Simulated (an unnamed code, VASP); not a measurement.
**Two plane-wave programs on ZrSe2**

File POSCAR:

```
ZrSe2
1.0
    3.8171515683      0.0000000000      0.0000000000
   -1.9085757842      3.3057502282      0.0000000000
    0.0000000000      0.0000000000     26.5600000000
Se Zr
2 1
Direct
    0.3333333333      0.6666666667      0.2861904947
    0.6666666667      0.3333333333      0.4039383431
    0.0000000000      0.0000000000      0.3450838788
```

The input INCAR.step1:

```
SYSTEM = ZrSe2
ALGO = Normal ; DIPOL = 0.5 0.5 0.345
EDIFF = 1E-5 ; ENCUT = 400
GGA = PE ; GGA_COMPAT = .FALSE.
IDIPOL = 3 ; ISIF = 2
ISMEAR = 0 ; LASPH = .TRUE.
LCHARG = .FALSE. ; LDIPOL = .TRUE.
LREAL = .FALSE. ; LWAVE = .TRUE.
NBANDS = 19 ; NELM = 120
NELMDL = -8 ; PREC = Accurate
SIGMA = 0.04
```

The input INCAR.step2:

```
SYSTEM = ZrSe2
ALGO = Normal ; DIPOL = 0.5 0.5 0.345
EDIFF = 1E-6 ; ENCUT = 400
GGA = PE ; GGA_COMPAT = .FALSE.
HFSCREEN = 0.2079 ; IDIPOL = 3
ISIF = 2 ; ISMEAR = 0
ISTART = 1 ; LASPH = .TRUE.
LCHARG = .FALSE. ; LDIPOL = .TRUE.
LHFCALC = .TRUE. ; LREAL = .FALSE.
LWAVE = .FALSE. ; NBANDS = 19
NELM = 120 ; PREC = Accurate
PRECFOCK = Normal ; SIGMA = 0.04
```

File KPOINTS:

```
k-points
0
G
  6 6 1
  0 0 0
```

Input for the unnamed code:

```yaml
crystal:
  lattice:
    - [3.8171515683, 0.0, 0.0]
    - [-1.9085757842, 3.3057502282, 0.0]
    - [0.0, 0.0, 26.56]
  atoms:
    - { symbol: Se, position: [0.3333333333, 0.6666666667, 0.2861904947] }
    - { symbol: Zr, position: [0.0, 0.0, 0.3450838788] }
    - { symbol: Se, position: [0.6666666667, 0.3333333333, 0.4039383431] }
basis:
  ecutwfc: 420
kpoints:
  mp_grid: { grid: [6, 6, 1] }
hamiltonian:
  xc: hse06
  pseudopotentials: { kind: paw, paw: { folder: soft_1 } }
scf:
  occupations: { method: gaussian, width: 0.04 }
  n_extra_bands: 7
  max_iter: 160
output:
  eigenvalues: true
  write_density: true
  write_potential: true
  elf: true
  volumetric_format: npy
efield:
  axis: 3
  dipole_correction: true
```

Alike in both runs: task single point; functional HSE06; k mesh 6 × 6 × 1; occupations gaussian, width 0.04 eV; no spin polarisation.

|  | VASP | unnamed code |
| --- | --- | --- |
| version | VASP 6.6.1 | unnamed code |
| potentials or method | VASP PAW PBE potentials, release 64 (Se, Zr_sv) | scalar-relativistic, plane waves, PAW |
| plane-wave cutoff (eV) | 400 | 420 |
| valence electrons in the cell | 24 | 44 |

|  | VASP | unnamed code | unnamed code less VASP |
| --- | --- | --- | --- |
| gap on the k mesh at the Fermi level (eV) | 1.27 | 1.26 | -0.012 |
| least direct gap on the mesh (eV) | 1.91 | 1.91 | -0.009 |

VASP's potentials hold 24 valence electrons a cell and the unnamed code's 44, so a difference there can come from the potentials and not from the codes. The unnamed code's warnings: xc potential rough in thin density.

Time and hardware:

- unnamed code: 51 s of wall time on 2 threads of an Intel Xeon 6975P-C (Granite Rapids), started by `dft run input.yaml --threads 2 --pin off --max-ram 5120MiB --backend cpu --events-out ev --progress --plain --runs-dir out`.

Each run was timed once on a host shared with other jobs, which can slow it. A run may also have computed things that aren't shown. The unnamed code was a development build. These times show the scale of the cost.
